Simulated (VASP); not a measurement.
PtSe2, 3 atoms in the cell. The cell holds a sheet with vacuum, 3 atoms: a = 3.730 Å, b = 3.730 Å, c = 29.040 Å, α = 90.00°, β = 90.00°, γ = 120.00°. 

```yaml
Program: VASP 6.6.1
Task: single point
Functional: HSE06
Potentials_or_basis: VASP PAW PBE potentials, release 64 (Se, Pt)
Cutoff: 520 eV
k_mesh: 8 × 8 × 1
Occupations: gaussian, width 0.01 eV
Spin: no spin polarisation
Dipole_correction: yes
Grid_for_exact_exchange_PRECFOCK: Normal
Further_INCAR_settings: ALGO = Normal; EDIFF = 1e-06; NBANDS = 18
Share_of_exact_exchange: 0.25
Screening_parameter: 0.2079 1/Å
```

Potentials or basis: VASP PAW PBE potentials, release 64 (Se, Pt).

Command:

```bash
$ cat potpaw_PBE.64/Se/POTCAR potpaw_PBE.64/Pt/POTCAR > POTCAR
$ cp INCAR.step1 INCAR
$ mpirun -np 4 vasp_std > vasp.out
$ cp INCAR.step2 INCAR
$ mpirun -np 4 vasp_std > vasp.out
```

Hardware: 4 MPI ranks on Oxide Virtual Turin-like Processor, on a shared host.

Problem. How long does it take, and how much memory?

Solution. It took 37 min on 4 MPI ranks on Oxide Virtual Turin-like Processor (shared host), peak memory 0.63 GiB a rank. Counts: k points 10.
